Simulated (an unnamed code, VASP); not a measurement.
**Two plane-wave programs on W32F**

```
W F
1.0
     0.00000    6.36841    6.36841
     6.36841    0.00000    6.36841
     6.36841    6.36841    0.00000
W F
32 1
Direct
  0.00056 0.00072 0.99964
  0.12682 0.12447 0.12753
  0.25071 0.25180 0.24845
  0.40285 0.36849 0.34687
  0.99947 0.00671 0.49847
  0.12435 0.12461 0.62524
  0.26028 0.22614 0.77429
  0.37693 0.37807 0.87281
  0.00102 0.50164 0.99899
  0.12727 0.62770 0.12220
  0.25359 0.75493 0.24544
  0.37744 0.87887 0.37209
  0.97493 0.51097 0.48937
  0.11783 0.65355 0.63183
  0.25107 0.75521 0.75002
  0.37845 0.87287 0.87588
  0.50507 0.99942 0.00095
  0.62940 0.12363 0.12019
  0.75590 0.25038 0.24517
  0.87347 0.37764 0.37116
  0.50126 0.00136 0.49876
  0.62742 0.12752 0.62232
  0.74984 0.25121 0.74914
  0.87383 0.37514 0.87574
  0.50426 0.50191 0.99372
  0.62804 0.62829 0.12150
  0.74867 0.75598 0.24436
  0.87678 0.87816 0.37269
  0.50405 0.50435 0.49602
  0.62192 0.62918 0.62272
  0.75058 0.75189 0.74859
  0.87285 0.88016 0.87675
  0.18867 0.43981 0.56059
```

Alike in both runs: functional PBE; k mesh 2 × 2 × 2; occupations methfessel-paxton of order 1, width 0.1 eV; no spin polarisation.

The unnamed code relaxed the structure, and its values are those at the end. VASP's run is a single point on that final structure, the one shown.

|  | VASP | unnamed code |
| --- | --- | --- |
| version | VASP 6.6.1 | unnamed code |
| potentials or method | VASP PAW PBE potentials, release 64 (W_sv, F) | plane-wave PAW DFT |
| plane-wave cutoff (eV) | 520 | 420 |
| valence electrons in the cell | 455 | 455 |

```tsv
	VASP	unnamed code	unnamed code less VASP
rms of the force components (eV/Å)	0.021	0.008	-0.0131
```

The functional is the same, so the differences come from potentials, cutoffs and numerics.

The k mesh is coarse, so the values compare programs but aren't converged. Neither program's run includes spin-orbit coupling.

Cost of the runs:

|  | unnamed code | VASP |
| --- | --- | --- |
| wall time | 31 s | not given |
| run on | 2 threads | 1 MPI rank |
| processor | AMD EPYC 7R13 (Zen 3) | AMD EPYC 7R13 (Zen 3) |
| GPUs | 1 NVIDIA H100 GPU | 1 NVIDIA H100 GPU |
| launch command | not recorded | `mpirun -np 1 vasp_std > vasp.out` |

Each time is that of a single run on a shared host, so it is rough. The unnamed code's time covers its whole relaxation, of 8 steps. The unnamed code was a development build. These times show the scale of the cost.
